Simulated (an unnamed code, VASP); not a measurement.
**One calculation of SrScH6, two programs**

File INCAR:

```
SYSTEM = SrScH6
PREC = Accurate
ENCUT = 600
EDIFF = 1E-7
ISMEAR = 0
SIGMA = 0.1
LREAL = .FALSE.
LASPH = .TRUE.
NELM = 80
ALGO = Normal
ISIF = 3
LWAVE = .FALSE.
LCHARG = .FALSE.
GGA = PE
IBRION = 2
NSW = 90
EDIFFG = -0.04
```

Contents of KPOINTS:

```
Automatic mesh
0
G
  6 6 4
  0 0 0
```

The input POSCAR:

```
SrScH6
1.0
    3.6748693735      0.0000000000      0.0000000000
    0.0000000000      3.6373606323      0.0000000000
   -0.1625155028      0.0000000000      5.4559504941
Sr Sc H
1 1 6
Direct
    0.0452216865      0.5000000000      0.9493357110
    0.5210291184      0.0000000000      0.4530828568
    0.0356168687      0.0000000000      0.6236261190
    0.5355115555      0.0000000000      0.8334530711
    0.4870707761      0.5000000000      0.6305227077
    0.0464895771      0.0000000000      0.2337316735
    0.5698214501      0.5000000000      0.2429217148
    0.2592389676      0.5000000000      0.5333261460
```

Input for the unnamed code:

```yaml
crystal:
  lattice:
    - [3.6748693735, 0.0, 0.0]
    - [0.0, 3.6373606323, 0.0]
    - [-0.1625155028, 0.0, 5.4559504941]
  atoms:
    - { symbol: Sr, position: [0.0452216865, 0.5, 0.949335711] }
    - { symbol: Sc, position: [0.5210291184, 0.0, 0.4530828568] }
    - { symbol: H, position: [0.0356168687, 0.0, 0.623626119] }
    - { symbol: H, position: [0.5355115555, 0.0, 0.8334530711] }
    - { symbol: H, position: [0.4870707761, 0.5, 0.6305227077] }
    - { symbol: H, position: [0.0464895771, 0.0, 0.2337316735] }
    - { symbol: H, position: [0.5698214501, 0.5, 0.2429217148] }
    - { symbol: H, position: [0.2592389676, 0.5, 0.533326146] }
basis:
  ecutwfc: 420
kpoints:
  mp_grid: { grid: [6, 6, 4] }
hamiltonian:
  xc: pbe
scf:
  occupations: { method: gaussian, width: 0.1 }
  lower_state_search: "off"
output:
  forces: true
  stress: true
  eigenvalues: true
relax:
  adjacent_minimum: "off"
  f_tol: 0.04
  max_steps: 70
  cell: { stress_tol: 0.4 }
```

Change from the starting cell: the structure that the rattled cell fell into.

Alike in both runs: task relaxation of cell and atoms; functional PBE; k mesh 6 × 6 × 4; occupations gaussian, width 0.1 eV; no spin polarisation.

```csv
,VASP,unnamed code
version,VASP 6.6.1,unnamed code
potentials or method,"VASP PAW PBE potentials, release 64 (Sr_sv, Sc_sv, H)","scalar-relativistic, plane waves, PAW"
plane-wave cutoff (eV),600,420
valence electrons in the cell,27,27
```

The unnamed code gave:

| Quantity | Value |
| --- | --- |
| gap on the k mesh at the Fermi level, each at its own relaxed structure (eV) | none |
| relaxed volume (Å³/atom) | 9.25 |
| relaxed length of the cell vector where the two differ most in proportion (Å) | 3.625 |

Question: What did VASP give for the same quantities?

Answer: gap on the k mesh at the Fermi level, each at its own relaxed structure (eV): none; relaxed volume (Å³/atom): 9.27; relaxed length of the cell vector where the two differ most in proportion (Å): 3.631.

A gap of «none» marks a metal or a gap that the smearing closes.

Time and hardware:

|  | unnamed code | VASP |
| --- | --- | --- |
| wall time | 44 s | not given |
| run on | 1 thread | 1 core |
| processor | Arm Neoverse V1 | Intel Xeon Platinum 8488C (Sapphire Rapids) |
| launch command | `dft run input.yaml --threads 1 --pin off --max-ram 2048MiB --backend cpu --events-out ev --progress --plain --runs-dir out` | `mpirun -np 1 vasp_std > vasp.out` |

Each time is that of a single run on a host shared with other jobs, which can slow it. The unnamed code's time covers its whole relaxation, of 4 steps. The unnamed code was a development build. These times show the scale of the cost.
